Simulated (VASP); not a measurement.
# Zr4Si8H in VASP: notebook

The runs below take Zr4Si8H through single point, with PBEsol.

Everything below comes from runs of VASP 6.6.1. Logs are shortened: lines on timing, memory, paths and dates and some standing lists are left out, and cuts for length are marked.

### 1 The cell of the first run

The cell holds a slab with vacuum, 13 atoms: a = 3.657 Å, b = 3.674 Å, c = 31.453 Å, α = 90.00°, β = 90.00°, γ = 90.00°.

### 2 Single point, PBEsol

The input, INCAR:

```
PREC = Accurate ; ENCUT = 520
EDIFF = 1E-6 ; ISMEAR = 0
SIGMA = 0.1 ; LREAL = F
LASPH = T ; NELM = 100
ALGO = Normal ; ISIF = 2
LWAVE = F ; LCHARG = F
LDIPOL = T ; IDIPOL = 3
DIPOL = 0.5 0.5 0.481 ; GGA = PS
NBANDS = 52
```

The input, KPOINTS:

```
Automatic mesh
0
Gamma
  8 8 1
```

The input, POSCAR:

```
Zr4Si8H
1.0
    3.6567655750      0.0000000000      0.0000000000
    0.0000000000      3.6742585520      0.0000000000
    0.0000000000      0.0000000000     31.4530958601
Si Zr H
8 4 1
Direct
    0.2500000000      0.5000000000      0.2702436682
    0.7500000000      0.0000000000      0.2704583514
    0.2500000000      0.0000000000      0.3611375859
    0.7500000000      0.0000000000      0.4111138191
    0.2500000000      0.0000000000      0.5024279006
    0.7500000000      0.5000000000      0.5023556793
    0.2500000000      0.5000000000      0.5953667887
    0.7500000000      0.5000000000      0.6480932133
    0.7500000000      0.5000000000      0.3376312043
    0.2500000000      0.5000000000      0.4346202008
    0.7500000000      0.0000000000      0.5691137127
    0.2500000000      0.0000000000      0.6619846606
    0.2500000000      0.5000000000      0.6875435256
```

Potentials or basis: VASP PAW PBE potentials, release 64 (Si, Zr_sv, H).

On the command line:

```bash
$ cat potpaw_PBE.64/Si/POTCAR potpaw_PBE.64/Zr_sv/POTCAR potpaw_PBE.64/H/POTCAR > POTCAR
$ mpirun -np 1 vasp_std > vasp.out
```

OUTCAR:

```text
PREC = Accurate
   ENCUT = 520
   EDIFF = 1E-6
   ISMEAR = 0
   LREAL = F
   LASPH = T
   NELM = 100
   ISIF = 2
   GGA = PS

 ion  position               nearest neighbor table
   1  0.250  0.500  0.270-   2 2.59   2 2.59   2 2.59   2 2.59   9 2.80   9 2.80
   2  0.750  0.000  0.270-   1 2.59   1 2.59   1 2.59   1 2.59   9 2.80   9 2.80
   3  0.250  0.000  0.361-   4 2.41   4 2.41   9 2.70   9 2.70   9 2.70   9 2.70  10 2.95  10 2.95

   4  0.750  0.000  0.411-   3 2.41   3 2.41  10 2.70  10 2.70  10 2.70  10 2.70   9 2.95   9 2.95

   5  0.250  0.000  0.502-   6 2.59   6 2.59   6 2.59   6 2.59  11 2.78  11 2.78  10 2.81  10 2.81
[... 7 lines left out ...]
   9  0.750  0.500  0.338-   3 2.70   3 2.70   3 2.70   3 2.70   1 2.80   1 2.80   2 2.80   2 2.80
                             4 2.95   4 2.95  10 3.56  10 3.56
  10  0.250  0.500  0.435-   4 2.70   4 2.70   4 2.70   4 2.70   6 2.81   6 2.81   5 2.81   5 2.81
                             3 2.95   3 2.95   9 3.56   9 3.56
  11  0.750  0.000  0.569-   7 2.72   7 2.72   7 2.72   7 2.72   5 2.78   5 2.78   6 2.79   6 2.79
                             8 3.09   8 3.09  12 3.45  12 3.45
  12  0.250  0.000  0.662-  13 2.01  13 2.01   8 2.63   8 2.63   8 2.63   8 2.63   7 2.79   7 2.79
                            11 3.45  11 3.45
  13  0.250  0.500  0.688-  12 2.01  12 2.01

  LATTYP: Found a simple orthorhombic cell.
 ALAT       =     3.6567655750
 B/A-ratio  =     1.0047837294
 C/A-ratio  =     8.6013432404

  Lattice vectors:

 A1 = (   3.6567655750,   0.0000000000,   0.0000000000)
 A2 = (   0.0000000000,   3.6742585520,   0.0000000000)
 A3 = (   0.0000000000,   0.0000000000,  31.4530958601)

Analysis of symmetry for initial positions (statically):
=====================================================================
 Subroutine PRICEL returns:
 Original cell was already a primitive cell.

 Routine SETGRP: Setting up the symmetry group for a
 simple orthorhombic supercell.

 Subroutine GETGRP returns: Found  4 space group operations
 (whereof  2 operations were pure point group operations)
 out of a pool of  8 trial point group operations.

The static configuration has the point symmetry C_1h.
 The point group associated with its full space group is C_2v.

Analysis of symmetry for dynamics (positions and initial velocities):
=====================================================================
 Subroutine PRICEL returns:
 Original cell was already a primitive cell.

 Routine SETGRP: Setting up the symmetry group for a
 simple orthorhombic supercell.

 Subroutine GETGRP returns: Found  4 space group operations
 (whereof  2 operations were pure point group operations)
 out of a pool of  8 trial point group operations.

The dynamic configuration has the point symmetry C_1h.
 The point group associated with its full space group is C_2v.

 Subroutine INISYM returns: Found  4 space group operations
 (whereof  2 operations are pure point group operations),
 and found     1 'primitive' translations

----------------------------------------------------------------------------------------

                                     Primitive cell

  volume of cell :     422.6007

  direct lattice vectors                    reciprocal lattice vectors
     3.656765575  0.000000000  0.000000000     0.273465712  0.000000000  0.000000000
     0.000000000  3.674258552  0.000000000     0.000000000  0.272163754  0.000000000
     0.000000000  0.000000000 31.453095860     0.000000000  0.000000000  0.031793373

  length of vectors
     3.656765575  3.674258552 31.453095860     0.273465712  0.272163754  0.031793373

  position of ions in fractional coordinates (direct lattice)
     0.250000000  0.500000000  0.270243668
     0.750000000  0.000000000  0.270458351
     0.250000000  0.000000000  0.361137586
     0.750000000  0.000000000  0.411113819
     0.250000000  0.000000000  0.502427901
     0.750000000  0.500000000  0.502355679
     0.250000000  0.500000000  0.595366789
     0.750000000  0.500000000  0.648093213
     0.750000000  0.500000000  0.337631204
     0.250000000  0.500000000  0.434620201
     0.750000000  0.000000000  0.569113713
     0.250000000  0.000000000  0.661984661
     0.250000000  0.500000000  0.687543526

  ion indices of the primitive-cell ions
[... 32 lines left out ...]

  Shift w.r.t. Gamma in fractional coordinates (k-lattice)
     0.000000000  0.000000000  0.000000000

 Subroutine IBZKPT returns following result:
 ===========================================

 Found     25 irreducible k-points:

 Following reciprocal coordinates:
            Coordinates               Weight
  0.000000  0.000000  0.000000      1.000000
  0.125000  0.000000  0.000000      2.000000
  0.250000  0.000000  0.000000      2.000000
  0.375000  0.000000  0.000000      2.000000
  0.500000  0.000000  0.000000      1.000000
  0.000000  0.125000  0.000000      2.000000
[... 16 lines left out ...]
  0.250000  0.500000  0.000000      2.000000
  0.375000  0.500000  0.000000      2.000000
   k-points           NKPTS =     25   k-points in BZ     NKDIM =     25   number of bands    NBANDS=     52
   number of dos      NEDOS =    301   number of ions     NIONS =     13
   total plane-waves  NPLWV = 188160
   dimension x,y,z NGX =    28 NGY =   28 NGZ =  240
   dimension x,y,z NGXF=    56 NGYF=   56 NGZF=  480
   ions per type =               8   4   1
   NGX,Y,Z   is equivalent  to a cutoff of  12.73, 12.67, 12.69 a.u.
   NGXF,Y,Z  is equivalent  to a cutoff of  25.46, 25.34, 25.37 a.u.
 SYSTEM =  unknown system
   PREC   = accura    normal or accurate (medium, high low for compatibility)
   ISTART =      0    job   : 0-new  1-cont  2-samecut
   ICHARG =      2    charge: 1-file 2-atom 10-const
   ISPIN  =      1    spin polarized calculation?
   LNONCOLLINEAR =      F non collinear calculations
   LSORBIT =      F    spin-orbit coupling
   LASPH  =      T    aspherical Exc in radial PAW
   ENCUT  =  520.0 eV  38.22 Ry    6.18 a.u.   6.80  6.83 58.48*2*pi/ulx,y,z
   NELM   =    100;   NELMIN=  2; NELMDL= -5     # of ELM steps
   EDIFF  = 0.1E-05   stopping-criterion for ELM
   LREAL  =      F    real-space projection
   EDIFFG = 0.1E-04   stopping-criterion for IOM
   NSW    =      0    number of steps for IOM
   IBRION =     -1    ionic relax: 0-MD 1-quasi-New 2-CG
   NFREE  =      0    steps in history (QN), initial steepest desc. (CG)
   ISIF   =      2    stress and relaxation
   ISYM   =      2    0-nonsym 1-usesym 2-fastsym
   POTIM  = 0.5000    time-step for ionic-motion
   TEBEG  =    0.0;   TEEND  =   0.0 temperature during run
   PSTRESS=    0.0 pullay stress
   NELECT =      81.0000    total number of electrons
   NUPDOWN=      -1.0000    fix difference up-down
   EMIN   =  10.00;   EMAX   =-10.00  energy-range for DOS
   EFERMI =   0.00;   METHOD = LEGACY
   ISMEAR =     0;   SIGMA  =   0.10  broadening in eV -4-tet -1-fermi 0-gaus
   EFERMI_NEDOS =   21; number of points for ismear=-14 and -15
   IALGO  =     38    algorithm
   IMIX   =      4    mixing-type and parameters
     AMIX     =   0.40;   BMIX     =  1.00
     AMIX_MAG =   1.60;   BMIX_MAG =  1.00
  volume/ion in A,a.u.               =      32.51       219.37
  Fermi-wavevector in a.u.,A,eV,Ry     =   0.943901  1.783714 12.122097  0.890949
  Thomas-Fermi vector in A             =   2.071653
   LORBIT       =      0    0 simple, 1 ext, 2 COOP (PROOUT), +10 PAW based schemes
   GGA     = PS    functional components
   LHFCALC =     F    Hartree Fock is set to
   AEXX    =    0.0000 exact exchange contribution
   IVDW    =     0    specifies the selected vdW correction
   LEPSILON=     F    determine dielectric tensor
   LRPA    =     F    only Hartree local field effects (RPA)
 non-spin polarized calculation
 Gauss-broadening in eV      SIGMA  =   0.10
  energy-cutoff  :      520.00
  volume of cell :      422.60
 maximum number of plane-waves:     11452
 NGX is ok and might be reduce to    28

 dipolmoment           0.000000      0.000000      0.305091 electrons x Angstroem

 number of electron      80.9999998 magnetization

 dipolmoment           0.000000      0.000000     -0.097857 electrons x Angstroem

 Free energy of the ion-electron system (eV)
  ---------------------------------------------------
  ext. energy  EPLUGINS =         0.00000000
  ---------------------------------------------------
  free energy    TOTEN  =       -91.23521648 eV

  energy without entropy =      -91.20338925  energy(sigma->0) =      -91.21930286

 E-fermi :   2.2492     XC(G=0):  -5.9572

 val. band max:        2.2302640367   @ k =   0.1250   0.1250   0.0000
 cond. band min:       2.2558229182   @ k =   0.1250   0.0000   0.0000
 fundamental gap:      0.0255588814
 Fermi energy:         2.2491888299

 k-point     1 :       0.0000    0.0000    0.0000
  band No.  band energies     occupation
      1     -46.4303      2.00000
      2     -46.1287      2.00000
      3     -46.0881      2.00000
      4     -46.0132      2.00000
      5     -24.6857      2.00000
      6     -24.6150      2.00000
[... 1309 lines left out ...]
     51       5.7136      0.00000
     52       5.8160      0.00000

 [... further k-points ...]

------------------------ aborting loop because EDIFF is reached ----------------------------------------

 vacuum level on the upper side and lower side of the slab       (xc-potential included)        -0.753         0.578

  FORCE on cell =-STRESS in cart. coord.  units (eV):
  Direction    XX          YY          ZZ          XY          YZ          ZX
  --------------------------------------------------------------------------------------
  -------------------------------------------------------------------------------------
  Total       -1.9499968     -1.6769697      2.9343118      0.0000000      0.0000000      0.0000000
  in kB       -7.3928900     -6.3577810     11.1246566      0.0000000      0.0000000      0.0000000
  external PRESSURE =      -0.8753381 kB  Pullay stress =       0.0000000 kB

 VOLUME and BASIS-vectors are now :
 -----------------------------------------------------------------------------
  energy-cutoff  :      520.00
  volume of cell :      422.60
      direct lattice vectors                 reciprocal lattice vectors
     3.656765575  0.000000000  0.000000000     0.273465712  0.000000000  0.000000000
     0.000000000  3.674258552  0.000000000     0.000000000  0.272163754  0.000000000
     0.000000000  0.000000000 31.453095860     0.000000000  0.000000000  0.031793373

 POSITION                                       TOTAL-FORCE (eV/Angst)
 -----------------------------------------------------------------------------------
      0.91419      1.83713      8.50000         0.000000      0.000000     -0.180635
      2.74257      0.00000      8.50675         0.000000      0.000000     -0.282769
      0.91419      0.00000     11.35890         0.000000      0.000000     -0.337319
      2.74257      0.00000     12.93080         0.000000      0.000000      0.068105
      0.91419      0.00000     15.80291         0.000000      0.000000      0.020177
      2.74257      1.83713     15.80064         0.000000      0.000000      0.049689
      0.91419      1.83713     18.72613         0.000000      0.000000     -0.310891
      2.74257      1.83713     20.38454         0.000000      0.000000     -0.622777
      2.74257      1.83713     10.61955         0.000000      0.000000      0.694759
      0.91419      1.83713     13.67015         0.000000      0.000000      0.010538
      2.74257      0.00000     17.90039         0.000000      0.000000     -0.184900
      0.91419      0.00000     20.82147         0.000000      0.000000      0.217089
      0.91419      1.83713     21.62537         0.000000      0.000000      0.858935
 -----------------------------------------------------------------------------------
    total drift:                               -0.000000      0.000000      0.000069

  FREE ENERGIE OF THE ION-ELECTRON SYSTEM (eV)
  ---------------------------------------------------
  free  energy   TOTEN  =       -91.2352164755 eV

  energy  without entropy=      -91.2033892467  energy(sigma->0) =      -91.21930286

 vacuum level on the upper side and lower side of the slab         6.140         7.505
```

It took 23 min on 1 thread of AMD EPYC 7R43 (Zen 3), shared host; peak memory 0.65 GiB.

Results:

| Item | Value |
| --- | --- |
| Free energy | -91.2352 eV |
| Largest force | 0.859 eV/Å |
| Band gap on the k mesh | zero (an odd number of electrons rules out a gap without spin polarisation) |

Forces on the atoms (eV/Å):
```
Si   0.000  0.000 -0.181
Si   0.000  0.000 -0.283
Si   0.000  0.000 -0.337
Si   0.000  0.000  0.068
Si   0.000  0.000  0.020
Si   0.000  0.000  0.050
Si   0.000  0.000 -0.311
Si   0.000  0.000 -0.623
Zr   0.000  0.000  0.695
Zr   0.000  0.000  0.011
Zr   0.000  0.000 -0.185
Zr   0.000  0.000  0.217
H    0.000  0.000  0.859
```

Levels at points of the mesh, in eV from the Fermi level:
| k point | band 38 | band 39 | band 40 | band 41 | band 42 | band 43 |
| --- | --- | --- | --- | --- | --- | --- |
| (0.00, 0.00, 0.00) | -1.25 | -0.58 | 0.16 | 0.60 | 0.89 | 1.27 |
| (0.50, 0.00, 0.00) | -0.45 | -0.35 | -0.09 | 0.01 | 0.53 | 0.56 |
| (0.00, 0.50, 0.00) | -0.44 | -0.31 | -0.31 | 0.08 | 0.24 | 0.75 |
| (0.50, 0.50, 0.00) | -1.89 | -1.86 | -0.35 | -0.33 | 0.40 | 2.32 |

Caveat: the PAW data sets were made with another functional, which shifts forces and pressure a little; an odd number of electrons without spin polarisation forces a metal; a magnetic or distorted state may lie lower.

### 3 Single point, PBEsol

The input, INCAR:

```
SYSTEM = Zr4Si8H
PREC     = Accurate       ! precision mode
ENCUT    = 520            ! plane-wave cutoff, eV
EDIFF    = 1E-6           ! SCF threshold, eV
ISMEAR   = 0              ! smearing method
SIGMA    = 0.1            ! smearing width, eV
LREAL    = .False.        ! projectors in reciprocal space
LASPH    = .True.         ! aspherical terms in the spheres
NELM     = 100            ! most SCF steps
ALGO     = Normal         ! electronic algorithm
ISIF     = 2              ! what is computed and relaxed
LWAVE    = .False.        ! write WAVECAR
LCHARG   = .False.        ! write CHGCAR
LDIPOL   = .True.       
IDIPOL   = 3            
DIPOL    = 0.5 0.5 0.483
GGA      = PS             ! functional
NBANDS   = 52             ! bands
```

The input, KPOINTS:

```
Automatic mesh
0
Gamma
  8 8 1
  0 0 0
```

POSCAR: that of step 2 with these lines changed.

```diff
@@ -20,2 +20,2 @@
     0.2500000000      0.0000000000      0.6619846606
-    0.2500000000      0.5000000000      0.6875435256
+    0.2500000000      0.5000000000      0.7193368984
```

Potentials or basis: VASP PAW PBE potentials, release 64 (Si, Zr_sv, H).

On the command line:

```bash
$ cat potpaw_PBE.64/Si/POTCAR potpaw_PBE.64/Zr_sv/POTCAR potpaw_PBE.64/H/POTCAR > POTCAR
$ mpirun -np 1 vasp_std > vasp.out
```

It took 22 min on 1 thread of AMD EPYC 7R43 (Zen 3), shared host; peak memory 0.66 GiB.

The run converged. Its results:

```yaml
Free_energy: -90.7572 eV
Largest_force: 2.145 eV/Å
Band_gap_on_the_k_mesh: zero (an odd number of electrons rules out a gap without spin polarisation)
```

Forces on the atoms (eV/Å):
```
Si   0.000  0.000 -0.177
Si   0.000  0.000 -0.260
Si   0.000  0.000 -0.380
Si   0.000  0.000  0.042
Si   0.000  0.000 -0.042
Si   0.000  0.000 -0.015
Si   0.000  0.000 -0.311
Si   0.000  0.000 -0.398
Zr   0.000  0.000  0.702
Zr   0.000  0.000  0.101
Zr   0.000  0.000  0.112
Zr   0.000  0.000  2.145
H    0.000  0.000 -1.520
```

Levels at points of the mesh, in eV from the Fermi level:
```
           k point  band 36  band 37  band 38  band 39  band 40  band 41  band 42  band 43  band 44  band 45
(0.00, 0.00, 0.00)    -1.66    -1.52    -1.42    -1.24     0.14     0.41     0.90     1.25     1.64     1.69
(0.50, 0.00, 0.00)    -1.62    -1.46    -0.48    -0.39    -0.10    -0.01     0.51     0.54     0.97     1.12
(0.00, 0.50, 0.00)    -1.19    -0.86    -0.45    -0.37    -0.37     0.06     0.23     0.65     1.15     1.21
(0.50, 0.50, 0.00)    -2.85    -2.13    -1.95    -1.92    -0.35    -0.33     0.58     2.37     2.51     2.54
```

Caveat: the PAW data sets were made with another functional, which shifts forces and pressure a little; an odd number of electrons without spin polarisation forces a metal; a magnetic or distorted state may lie lower.

The gap in the log of VASP goes by the Fermi energy; the results here count the filled bands.